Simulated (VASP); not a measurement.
# SiC (F-43m) in VASP: further runs, part 2 of 2

VASP 6.6.1. The steps go on from the part before.

## (4) Vibrations by perturbation theory, PBE

This run uses another cell than the first one, of 10.50 Å³/atom.

File INCAR:

```
SYSTEM = SiC
  PREC = Accurate
  ENCUT = 600
  EDIFF = 1E-8
  ISMEAR = 0
  SIGMA = 0.01
  LREAL = .FALSE.
  LASPH = .TRUE.
  NELM = 120
  ALGO = Normal
  ISIF = 2
  LWAVE = .FALSE.
  LCHARG = .FALSE.
  GGA = PE
  NBANDS = 11
  IBRION = 8
  NSW = 1
  LEPSILON = .TRUE.
  GGA_COMPAT = .FALSE.
```

File KPOINTS:

```
regular mesh
0
G
  10 10 10
  0 0 0
```

File POSCAR:

```
SiC
1.0
    0.0000000000      2.1898721326      2.1898721326
    2.1898721326      0.0000000000      2.1898721326
    2.1898721326      2.1898721326      0.0000000000
Si C
1 1
Direct
    0.0000000000      0.0000000000      0.0000000000
    0.2500000000      0.2500000000      0.2500000000
```

Potentials or basis: VASP PAW PBE potentials, release 64 (Si, C).

The run is started by

```bash
> cat potpaw_PBE.64/Si/POTCAR potpaw_PBE.64/C/POTCAR > POTCAR
> mpirun -np 1 vasp_std > vasp.out
```

OUTCAR:

```text
SYSTEM = SiC
   PREC = Accurate
   ENCUT = 600
   EDIFF = 1E-8
   ISMEAR = 0
   LREAL = .FALSE.
   LASPH = .TRUE.
   NELM = 120
   ISIF = 2
   GGA = PE
   IBRION = 8
   NSW = 1
   LEPSILON = .TRUE.

 ion  position               nearest neighbor table
   1  0.000  0.000  0.000-   2 1.90   2 1.90   2 1.90   2 1.90
   2  0.250  0.250  0.250-   1 1.90   1 1.90   1 1.90   1 1.90

  LATTYP: Found a face centered cubic cell.
 ALAT       =     4.3797442652

  Lattice vectors:

 A1 = (   0.0000000000,   2.1898721326,   2.1898721326)
 A2 = (   2.1898721326,   0.0000000000,   2.1898721326)
 A3 = (   2.1898721326,   2.1898721326,   0.0000000000)

Analysis of symmetry for initial positions (statically):
=====================================================================
 Subroutine PRICEL returns:
 Original cell was already a primitive cell.

 Routine SETGRP: Setting up the symmetry group for a
 face centered cubic supercell.

 Subroutine GETGRP returns: Found 24 space group operations
 (whereof 24 operations were pure point group operations)
 out of a pool of 48 trial point group operations.

The static configuration has the point symmetry T_d .

Analysis of symmetry for dynamics (positions and initial velocities):
=====================================================================
 Subroutine PRICEL returns:
 Original cell was already a primitive cell.

 Routine SETGRP: Setting up the symmetry group for a
 face centered cubic supercell.
[... 595 lines left out ...]

 PIEZOELECTRIC TENSOR (including local field effects)  for field in x, y, z        (C/m^2)
          XX          YY          ZZ          XY          YZ          ZX
  --------------------------------------------------------------------------------
  x     0.00000     0.00000     0.00000     0.00000    -0.98251     0.00000
  y    -0.00000     0.00000     0.00000     0.00000     0.00000    -0.98251
  z    -0.00000    -0.00000     0.00000    -0.98251     0.00000     0.00000

 BORN EFFECTIVE CHARGES (including local field effects) (in |e|, cummulative output)
 ---------------------------------------------------------------------------------
 ion    1
    1     2.68462     0.00000     0.00000
    2     0.00000     2.68462     0.00000
    3     0.00000     0.00000     2.68462
 ion    2
    1    -2.68462     0.00000     0.00000
    2     0.00000    -2.68462     0.00000
    3     0.00000     0.00000    -2.68462

 INTERNAL STRAIN TENSOR FOR ION    2 for displacements in x,y,z  (eV/Angst):
          X           Y           Z          XY          YZ          ZX
  --------------------------------------------------------------------------------
  x     0.00000    -0.00000    -0.00000     0.00000    -7.50325     0.00000
  y    -0.00000     0.00000    -0.00000     0.00000     0.00000    -7.50325
  z    -0.00000    -0.00000     0.00000    -7.50325     0.00000     0.00000

 SECOND DERIVATIVES (NOT SYMMETRIZED)
 ------------------------------------
               1X          1Y          1Z          2X          2Y          2Z
  1X   -18.569283    0.000000    0.000000   18.569283    0.000000    0.000000
  1Y     0.000000  -18.569283    0.000000    0.000000   18.569283    0.000000
  1Z     0.000000    0.000000  -18.569283    0.000000    0.000000   18.569283
  2X    18.569652    0.000000    0.000000  -18.569652    0.000000    0.000000
  2Y     0.000000   18.569652    0.000000    0.000000  -18.569652    0.000000
  2Z     0.000000    0.000000   18.569652    0.000000    0.000000  -18.569652

 Eigenvectors and eigenvalues of the dynamical matrix
 ----------------------------------------------------

   1 f  =   23.226033 THz   145.933472 2PiTHz  774.737082 cm-1    96.055113 meV
             X         Y         Z           dx          dy          dz
      0.000000  0.000000  0.000000     0.000000    0.547313    0.000000
      1.094936  1.094936  1.094936    -0.000000   -0.836928    0.000000
[... 21 lines left out ...]
   6 f/i=    0.000106 THz     0.000664 2PiTHz    0.003526 cm-1     0.000437 meV
             X         Y         Z           dx          dy          dz
      0.000000  0.000000  0.000000     0.187292   -0.815702    0.000000
      1.094936  1.094936  1.094936     0.122480   -0.533433    0.000000

--------------------------------------------------------------------------------------------------------

 MACROSCOPIC STATIC DIELECTRIC TENSOR IONIC CONTRIBUTION
 ------------------------------------------------------
           3.343833    -0.000000     0.000000
          -0.000000     3.343833     0.000000
           0.000000     0.000000     3.343833
 ------------------------------------------------------

 ELASTIC MODULI CONTR FROM IONIC RELAXATION (kBar)
 Direction    XX          YY          ZZ          XY          YZ          ZX
 --------------------------------------------------------------------------------
 XX          -0.0000     -0.0000     -0.0000     -0.0000     -0.0000     -0.0000
 YY          -0.0000     -0.0000     -0.0000     -0.0000     -0.0000      0.0000
 ZZ          -0.0000     -0.0000     -0.0000     -0.0000     -0.0000     -0.0000
 XY          -0.0000     -0.0000     -0.0000   -210.0864     -0.0000     -0.0000
 YZ          -0.0000     -0.0000     -0.0000     -0.0000   -210.0864      0.0000
 ZX          -0.0000      0.0000     -0.0000     -0.0000      0.0000   -210.0864
 --------------------------------------------------------------------------------

 PIEZOELECTRIC TENSOR IONIC CONTR  for field in x, y, z        (C/m^2)
          XX          YY          ZZ          XY          YZ          ZX
  --------------------------------------------------------------------------------
  x     0.00000     0.00000     0.00000     0.00000     0.78867    -0.00000
  y     0.00000    -0.00000     0.00000     0.00000    -0.00000     0.78867
  z     0.00000     0.00000     0.00000     0.78867     0.00000     0.00000
```

OSZICAR:

```text
N       E                     dE             d eps       ncg     rms          rms(c)
DAV:   1     0.579804038810E+01    0.57980E+01   -0.42123E+03  1050   0.690E+02
DAV:   2    -0.161778160005E+02   -0.21976E+02   -0.20853E+02  1342   0.116E+02
[... 145 lines left out ...]
RMM:   7    -0.124675084451E+00    0.47540E-05    0.24985E-07  6349   0.777E-04    0.705E-05
RMM:   8    -0.124675903558E+00   -0.81911E-06   -0.52757E-09  6579   0.112E-04    0.320E-05
RMM:   9    -0.124675826033E+00    0.77526E-07   -0.14989E-08  6568   0.550E-05    0.478E-06
RMM:  10    -0.124675810222E+00    0.15811E-07   -0.23394E-09  6747   0.154E-05    0.278E-06
RMM:  11    -0.124675825038E+00   -0.14817E-07   -0.35458E-09  5939   0.148E-05    0.327E-07
RMM:  12    -0.124675822527E+00    0.25110E-08   -0.10424E-09  4581   0.110E-05    0.946E-08
 Linear response finished
```

Run time: 3.7 min. Hardware: 1 thread of Intel Xeon 8481C, shared host; peak memory 0.26 GiB.

What came out:

* Electronic dielectric tensor (diagonal): 7.04
* Born charges (mean of the diagonal): Si +2.68; C -2.68 e
* Highest phonon frequency at Γ, LO-TO splitting left out: 775 cm⁻¹

Phonon frequencies in cm⁻¹ (negative: imaginary):
```tsv
q point	frequencies
(0.000, 0.000, 0.000)	0 0 0 775 775 775
```

Electronic dielectric tensor:
```
7.04 0.00 0.00
0.00 7.04 0.00
0.00 0.00 7.04
```

Born effective charge tensors (e):
atom 1, Si
```
2.68 0.00 0.00
0.00 2.68 0.00
0.00 0.00 2.68
```
atom 2, C
```
-2.68  0.00  0.00
 0.00 -2.68  0.00
 0.00  0.00 -2.68
```
